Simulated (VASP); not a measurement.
# Mg3Sb2 (P-3m1) in VASP: single point with PBE

Aim: the single point of Mg3Sb2 with PBE.

Everything below comes from runs of VASP 6.6.1. Logs are shortened: lines on timing, memory, paths and dates and some standing lists are left out, and cuts for length are marked.

## Step 1: The cell of the first run

The structure is trigonal, space group P-3m1 (No. 164). The conventional cell has a = 4.582 Å, b = 4.582 Å, c = 7.244 Å, α = 90.00°, β = 90.00°, γ = 120.00°. Within 3.7 Å of Mg (site symmetry 3m) lie 4 Sb at 2.82 to 2.86 Å and 3 Mg at 3.25 Å. Mg (site symmetry -3m) has 6 Sb at 3.15 Å and 6 Mg at 3.77 Å within 4.1 Å. Within 3.7 Å of Sb (site symmetry 3m) lie 7 Mg at 2.82 to 3.15 Å.

## Step 2: Single point, PBE

Contents of INCAR:

```
SYSTEM = Mg3Sb2
  PREC = Accurate
  ENCUT = 600
  EDIFF = 1E-6
  ISMEAR = 0
  SIGMA = 0.01
  LREAL = .FALSE.
  LASPH = .TRUE.
  NELM = 120
  ALGO = Normal
  ISIF = 2
  LWAVE = .FALSE.
  LCHARG = .FALSE.
  GGA = PE
  NBANDS = 16
  GGA_COMPAT = .FALSE.
```

Contents of KPOINTS:

```
regular mesh
0
G
  3 3 2
  0 0 0
```

Contents of POSCAR:

```
Mg3Sb2
1.0
    4.5820000000      0.0000000000      0.0000000000
   -2.2910000000      3.9681284000      0.0000000000
    0.0000000000      0.0000000000      7.2440000000
Mg Sb
3 2
Direct
    0.3333333300      0.6666666700      0.6300000000
    0.6666666700      0.3333333300      0.3700000000
    0.0000000000      0.0000000000      0.0000000000
    0.3333333300      0.6666666700      0.2350000000
    0.6666666700      0.3333333300      0.7650000000
```

Potentials or basis: VASP PAW PBE potentials, release 64 (Mg, Sb).

Run with:

```
$ cat potpaw_PBE.64/Mg/POTCAR potpaw_PBE.64/Sb/POTCAR > POTCAR
$ mpirun -np 1 vasp_std > vasp.out
```

OUTCAR:

```text
SYSTEM = Mg3Sb2
   PREC = Accurate
   ENCUT = 600
   EDIFF = 1E-6
   ISMEAR = 0
   LREAL = .FALSE.
   LASPH = .TRUE.
   NELM = 120
   ISIF = 2
   GGA = PE

 ion  position               nearest neighbor table
   1  0.333  0.667  0.630-   5 2.82   5 2.82   5 2.82   4 2.86   2 3.25   2 3.25   2 3.25
   2  0.667  0.333  0.370-   4 2.82   4 2.82   4 2.82   5 2.86   1 3.25   1 3.25   1 3.25
   3  0.000  0.000  0.000-   4 3.15   5 3.15   4 3.15   5 3.15   5 3.15   4 3.15
   4  0.333  0.667  0.235-   2 2.82   2 2.82   2 2.82   1 2.86   3 3.15   3 3.15   3 3.15
   5  0.667  0.333  0.765-   1 2.82   1 2.82   1 2.82   2 2.86   3 3.15   3 3.15   3 3.15

  LATTYP: Found a hexagonal cell.
 ALAT       =     4.5820000000
 C/A-ratio  =     1.5809690092

  Lattice vectors:

 A1 = (   4.5820000000,   0.0000000000,   0.0000000000)
 A2 = (  -2.2910000000,   3.9681284000,   0.0000000000)
 A3 = (   0.0000000000,   0.0000000000,   7.2440000000)

Analysis of symmetry for initial positions (statically):
=====================================================================
 Subroutine PRICEL returns:
 Original cell was already a primitive cell.

 Routine SETGRP: Setting up the symmetry group for a
 hexagonal supercell.

 Subroutine GETGRP returns: Found 12 space group operations
 (whereof 12 operations were pure point group operations)
 out of a pool of 24 trial point group operations.

The static configuration has the point symmetry D_3d.

Analysis of symmetry for dynamics (positions and initial velocities):
=====================================================================
 Subroutine PRICEL returns:
 Original cell was already a primitive cell.

 Routine SETGRP: Setting up the symmetry group for a
 hexagonal supercell.

 Subroutine GETGRP returns: Found 12 space group operations
 (whereof 12 operations were pure point group operations)
 out of a pool of 24 trial point group operations.

The dynamic configuration has the point symmetry D_3d.

 Subroutine INISYM returns: Found 12 space group operations
 (whereof 12 operations are pure point group operations),
 and found     1 'primitive' translations

----------------------------------------------------------------------------------------

                                     Primitive cell

  volume of cell :     131.7101

  direct lattice vectors                    reciprocal lattice vectors
     4.582000000  0.000000000  0.000000000     0.218245308  0.126003987  0.000000000
    -2.291000000  3.968128400  0.000000000     0.000000000  0.252007974  0.000000000
     0.000000000  0.000000000  7.244000000     0.000000000  0.000000000  0.138045279

  length of vectors
     4.582000000  4.582000000  7.244000000     0.252007974  0.252007974  0.138045279

  position of ions in fractional coordinates (direct lattice)
     0.333333330  0.666666670  0.630000000
     0.666666670  0.333333330  0.370000000
     0.000000000  0.000000000  0.000000000
     0.333333330  0.666666670  0.235000000
     0.666666670  0.333333330  0.765000000

  ion indices of the primitive-cell ions
   primitive index   ion index
                 1           1
                 2           2
                 3           3
                 4           4
                 5           5

----------------------------------------------------------------------------------------

 KPOINTS: regular mesh

Automatic generation of k-mesh.
 Grid dimensions read from file:
 generate k-points for:    3    3    2

 Generating k-lattice:

  Cartesian coordinates                     Fractional coordinates (reciprocal lattice)
     0.072748436  0.042001329  0.000000000     0.333333333  0.000000000  0.000000000
     0.000000000  0.084002658  0.000000000     0.000000000  0.333333333  0.000000000
     0.000000000  0.000000000  0.069022639     0.000000000  0.000000000  0.500000000

  Length of vectors
     0.084002658  0.084002658  0.069022639

  Shift w.r.t. Gamma in fractional coordinates (k-lattice)
     0.000000000  0.000000000  0.000000000

 Subroutine IBZKPT returns following result:
 ===========================================

 Found      6 irreducible k-points:

 Following reciprocal coordinates:
            Coordinates               Weight
  0.000000  0.000000  0.000000      1.000000
  0.333333 -0.000000  0.000000      6.000000
  0.333333  0.333333  0.000000      2.000000
  0.000000  0.000000  0.500000      1.000000
  0.333333 -0.000000  0.500000      6.000000
  0.333333  0.333333  0.500000      2.000000
   k-points           NKPTS =      6   k-points in BZ     NKDIM =      6   number of bands    NBANDS=     16
   number of dos      NEDOS =    301   number of ions     NIONS =      5
   total plane-waves  NPLWV =  96000
   dimension x,y,z NGX =    40 NGY =   40 NGZ =   60
   dimension x,y,z NGXF=    80 NGYF=   80 NGZF=  120
   ions per type =               3   2
   NGX,Y,Z   is equivalent  to a cutoff of  14.51, 14.51, 13.77 a.u.
   NGXF,Y,Z  is equivalent  to a cutoff of  29.03, 29.03, 27.54 a.u.
 SYSTEM =  Mg3Sb2
   PREC   = accura    normal or accurate (medium, high low for compatibility)
   ISTART =      0    job   : 0-new  1-cont  2-samecut
   ICHARG =      2    charge: 1-file 2-atom 10-const
   ISPIN  =      1    spin polarized calculation?
   LNONCOLLINEAR =      F non collinear calculations
   LSORBIT =      F    spin-orbit coupling
   LASPH  =      T    aspherical Exc in radial PAW
   ENCUT  =  600.0 eV  44.10 Ry    6.64 a.u.   9.15  9.15 14.47*2*pi/ulx,y,z
   NELM   =    120;   NELMIN=  2; NELMDL= -5     # of ELM steps
   EDIFF  = 0.1E-05   stopping-criterion for ELM
   LREAL  =      F    real-space projection
   EDIFFG = 0.1E-04   stopping-criterion for IOM
   NSW    =      0    number of steps for IOM
   IBRION =     -1    ionic relax: 0-MD 1-quasi-New 2-CG
   NFREE  =      0    steps in history (QN), initial steepest desc. (CG)
   ISIF   =      2    stress and relaxation
   ISYM   =      2    0-nonsym 1-usesym 2-fastsym
   POTIM  = 0.5000    time-step for ionic-motion
   TEBEG  =    0.0;   TEEND  =   0.0 temperature during run
   PSTRESS=    0.0 pullay stress
   NELECT =      16.0000    total number of electrons
   NUPDOWN=      -1.0000    fix difference up-down
   EMIN   =  10.00;   EMAX   =-10.00  energy-range for DOS
   EFERMI =   0.00;   METHOD = LEGACY
   ISMEAR =     0;   SIGMA  =   0.01  broadening in eV -4-tet -1-fermi 0-gaus
   EFERMI_NEDOS =   21; number of points for ismear=-14 and -15
   IALGO  =     38    algorithm
   IMIX   =      4    mixing-type and parameters
     AMIX     =   0.40;   BMIX     =  1.00
     AMIX_MAG =   1.60;   BMIX_MAG =  1.00
  volume/ion in A,a.u.               =      26.34       177.76
  Fermi-wavevector in a.u.,A,eV,Ry     =   0.810790  1.532171  8.944205  0.657381
  Thomas-Fermi vector in A             =   1.920030
   LORBIT       =      0    0 simple, 1 ext, 2 COOP (PROOUT), +10 PAW based schemes
   GGA     = PE    functional components
   LHFCALC =     F    Hartree Fock is set to
   AEXX    =    0.0000 exact exchange contribution
   IVDW    =     0    specifies the selected vdW correction
   LEPSILON=     F    determine dielectric tensor
   LRPA    =     F    only Hartree local field effects (RPA)
 non-spin polarized calculation
 Gauss-broadening in eV      SIGMA  =   0.01
  energy-cutoff  :      600.00
  volume of cell :      131.71
 maximum number of plane-waves:      4414
 NGX is ok and might be reduce to    40
   NGX = 19   NGY = 19   NGZ = 29

 number of electron      16.0000000 magnetization

 Free energy of the ion-electron system (eV)
  ---------------------------------------------------
  ext. energy  EPLUGINS =         0.00000000
  ---------------------------------------------------
  free energy    TOTEN  =       -14.19412582 eV

  energy without entropy =      -14.19412582  energy(sigma->0) =      -14.19412582

 E-fermi :   4.4738     XC(G=0):  -8.7451

 val. band max:        4.3902823023   @ k =   0.0000   0.0000   0.0000
 cond. band min:       4.6124907163   @ k =   0.3333   0.3333   0.0000
 fundamental gap:      0.2222084140
 Fermi energy:         4.4738080807

 k-point     1 :       0.0000    0.0000    0.0000
  band No.  band energies     occupation
      1      -5.8111      2.00000
      2      -4.5831      2.00000
      3      -0.4693      2.00000
      4       3.3520      2.00000
      5       3.3520      2.00000
      6       4.0728      2.00000
      7       4.0728      2.00000
      8       4.3903      2.00000
      9       5.5415      0.00000
     10       5.7018      0.00000
     11       7.4874      0.00000
     12       7.4874      0.00000
     13       8.4304      0.00000
     14       8.5192      0.00000
     15       8.5192      0.00000
     16       9.4418      0.00000

 k-point     2 :       0.3333   -0.0000    0.0000
  band No.  band energies     occupation
      1      -5.1332      2.00000
      2      -4.2904      2.00000
      3       0.3023      2.00000
      4       0.5704      2.00000
      5       1.3216      2.00000
      6       2.3727      2.00000
      7       3.1624      2.00000
      8       3.7142      2.00000
      9       5.1999      0.00000
     10       6.5369      0.00000
     11       6.8474      0.00000
     12       7.4363      0.00000
     13       8.6657      0.00000
     14       9.3897      0.00000
     15       9.8518      0.00000
     16       9.9983      0.00000

 k-point     3 :       0.3333    0.3333    0.0000
  band No.  band energies     occupation
      1      -4.4083      2.00000
      2      -4.4083      2.00000
      3       0.1379      2.00000
      4       0.8533      2.00000
      5       0.8533      2.00000
      6       1.8985      2.00000
      7       1.8985      2.00000
      8       1.9409      2.00000
      9       4.6125      0.00000
     10       8.6162      0.00000
     11       8.8703      0.00000
     12       8.8703      0.00000
     13       9.4106      0.00000
     14       9.4106      0.00000
     15       9.9510      0.00000
     16      10.0713      0.00000

 k-point     4 :       0.0000    0.0000    0.5000
  band No.  band energies     occupation
      1      -5.3223      2.00000
      2      -5.3039      2.00000
      3       1.3691      2.00000
      4       1.4321      2.00000
      5       3.6149      2.00000
      6       3.6149      2.00000
      7       3.7883      2.00000
      8       3.7883      2.00000
      9       6.2319      0.00000
     10       6.3180      0.00000
     11       7.1721      0.00000
     12       7.1721      0.00000
     13       7.9426      0.00000
     14       7.9426      0.00000
     15       8.1753      0.00000
     16       9.0680      0.00000

 k-point     5 :       0.3333   -0.0000    0.5000
  band No.  band energies     occupation
      1      -4.7637      2.00000
      2      -4.7475      2.00000
      3       0.1807      2.00000
      4       0.4417      2.00000
      5       2.4711      2.00000
      6       2.8151      2.00000
      7       2.8804      2.00000
      8       2.9273      2.00000
      9       5.0157      0.00000
     10       6.0744      0.00000
     11       6.9621      0.00000
     12       7.4056      0.00000
     13       8.9048      0.00000
     14       9.6679      0.00000
     15      10.1017      0.00000
     16      10.4507      0.00000

 k-point     6 :       0.3333    0.3333    0.5000
  band No.  band energies     occupation
      1      -4.3833      2.00000
      2      -4.3833      2.00000
      3       0.1589      2.00000
      4       0.1589      2.00000
      5       0.5398      2.00000
      6       1.0626      2.00000
      7       3.4425      2.00000
      8       3.4425      2.00000
      9       6.2986      0.00000
     10       6.2986      0.00000
     11       6.8252      0.00000
     12       7.0039      0.00000
     13       9.1754      0.00000
     14       9.6028      0.00000
     15       9.6028      0.00000
     16      10.0375      0.00000

------------------------ aborting loop because EDIFF is reached ----------------------------------------

  FORCE on cell =-STRESS in cart. coord.  units (eV):
  Direction    XX          YY          ZZ          XY          YZ          ZX
  --------------------------------------------------------------------------------------
  -------------------------------------------------------------------------------------
  Total        1.2276488      1.2276488      0.4942282      0.0000000      0.0000000     -0.0000000
  in kB       14.9336337     14.9336337      6.0119987      0.0000000      0.0000000     -0.0000000
  external PRESSURE =      11.9597554 kB  Pullay stress =       0.0000000 kB

 VOLUME and BASIS-vectors are now :
 -----------------------------------------------------------------------------
  energy-cutoff  :      600.00
  volume of cell :      131.71
      direct lattice vectors                 reciprocal lattice vectors
     4.582000000  0.000000000  0.000000000     0.218245308  0.126003987  0.000000000
    -2.291000000  3.968128400  0.000000000     0.000000000  0.252007974  0.000000000
     0.000000000  0.000000000  7.244000000     0.000000000  0.000000000  0.138045279

 POSITION                                       TOTAL-FORCE (eV/Angst)
 -----------------------------------------------------------------------------------
     -0.00000      2.64542      4.56372        -0.000000     -0.000000      0.158707
      2.29100      1.32271      2.68028        -0.000000      0.000000     -0.158707
      0.00000      0.00000      0.00000        -0.000000      0.000000      0.000000
     -0.00000      2.64542      1.70234         0.000000     -0.000000     -0.406764
      2.29100      1.32271      5.54166         0.000000      0.000000      0.406764
 -----------------------------------------------------------------------------------
    total drift:                                0.000000     -0.000000     -0.000000

  FREE ENERGIE OF THE ION-ELECTRON SYSTEM (eV)
  ---------------------------------------------------
  free  energy   TOTEN  =       -14.1941258246 eV

  energy  without entropy=      -14.1941258246  energy(sigma->0) =      -14.19412582
```

Run time: 22 s. Hardware: 1 thread of Intel Xeon Platinum 8488C (Sapphire Rapids), shared host; peak memory 0.29 GiB.

What came out:

```yaml
Free_energy: -14.1941 eV
Pressure: 1.2 GPa
Largest_force: 0.407 eV/Å
Band_gap_on_the_k_mesh: 0.22 eV, indirect (least direct gap 1.15 eV)
```

Forces in eV/Å, atoms in the order of the input:
```
Mg   0.000  0.000  0.159
Mg   0.000  0.000 -0.159
Mg   0.000  0.000  0.000
Sb   0.000  0.000 -0.407
Sb   0.000  0.000  0.407
```

Stress tensor (GPa, compression positive):
```
1.49 0.00 0.00
0.00 1.49 0.00
0.00 0.00 0.60
```

Caveat: the k points lie up to 0.53 Å⁻¹ apart; spin-orbit coupling is left out, which moves the levels of the heavy elements. A k mesh can miss the band edges.
